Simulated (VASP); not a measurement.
Input of a VASP 6.6.1 run:

File INCAR:

```
PREC = Accurate
ENCUT = 520
EDIFF = 1E-6
ISMEAR = 0
SIGMA = 0.1
LREAL = False
LASPH = True
NELM = 80
ALGO = Normal
ISIF = 2
LWAVE = False
LCHARG = False
LDIPOL = True
IDIPOL = 3
DIPOL = 0.5 0.5 0.337
GGA = PE
NBANDS = 29
```

File KPOINTS:

```
regular mesh
0
Gamma
  10 7 1
```

POSCAR

```
Ir4O
1.0
    2.7367600872      0.0000000000      0.0000000000
    0.0000000000      3.8703632323      0.0000000000
    0.0000000000      0.0000000000     19.4599433740
Ir O
4 1
Direct
    0.5000000000      0.5000000000      0.2055504440
    0.0000000000      0.0000000000      0.2758682253
    0.5000000000      0.5000000000      0.3454282602
    0.0000000000      0.0000000000      0.4090424736
    0.5000000000      0.5000000000      0.4477740893
```

Potentials or basis: VASP PAW PBE potentials, release 64 (Ir, O).

The run is started by

```bash
$ cat potpaw_PBE.64/Ir/POTCAR potpaw_PBE.64/O/POTCAR > POTCAR
$ mpirun -np 1 vasp_std > vasp.out
```

Problem. Predict the band gap on the k mesh.

Solution. Zero (bands 21 and 22 overlap by 1.04 eV).

Problem. Estimate the largest force.

Solution. 2.172 eV/Å.

Forces in eV/Å, atoms in the order of the input:
```
Ir   0.000  0.000  1.447
Ir   0.000  0.000 -2.172
Ir   0.000  0.000 -0.035
Ir   0.000  0.000  0.591
O    0.000  0.000  0.168
```

Caveat: spin-orbit coupling is left out, which moves the levels of the heavy elements.

The PBE single point behind this (5 atoms in its input) took 2.1 min on one MPI rank of AMD EPYC 9R45 (Zen 5). The host was shared with other jobs.
